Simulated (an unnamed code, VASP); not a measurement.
**TiH4: VASP beside the unnamed code**

```
Ti H
1.0
     2.91119    0.00000    0.00000
    -1.45560    2.52117    0.00000
     0.00000    0.00000    4.41875
Ti H
1 4
Direct
  0.00000 0.00000 0.50000
  0.00000 0.00000 0.89710
  0.00000 0.00000 0.10290
  0.33333 0.66667 0.00000
  0.66667 0.33333 0.00000
```

Alike in both runs: task single point; functional PBE; k mesh 12 × 12 × 10; occupations gaussian, width 0.1 eV; no spin polarisation.

|  | VASP | unnamed code |
| --- | --- | --- |
| version | VASP 6.6.1 | unnamed code |
| potentials or method | VASP PAW PBE potentials, release 64 (Ti_sv, H) | scalar-relativistic, plane waves, PAW |
| plane-wave cutoff (eV) | 520 | 420 |
| valence electrons in the cell | 16 | 16 |

The unnamed code gave:

```
gap on the k mesh at the Fermi level (eV)                     : none
pressure (GPa)                                                : 0.0
traceless stress, the component that is largest in VASP (GPa) : 0.05
```

Task: Estimate VASP's values.

Result: gap on the k mesh at the Fermi level (eV): none; pressure (GPa): -0.3; traceless stress, the component that is largest in VASP (GPa): 0.17.

A gap of «none» marks a metal or a gap that the smearing closes.

Run times:

|  | VASP | unnamed code |
| --- | --- | --- |
| wall time | not given | 24 s |
| run on | 1 core | 1 thread |
| processor | Intel Xeon 8259CL | Arm Neoverse V2 |
| launch command | `mpirun -np 1 vasp_std > vasp.out` | `dft run input.yaml --threads 1 --pin off --max-ram 2048MiB --backend cpu --events-out ev --progress --plain --runs-dir out` |

Each time is that of a single run on a host shared with other jobs, which can slow it. A time includes anything else that the run computed. The unnamed code was a development build.
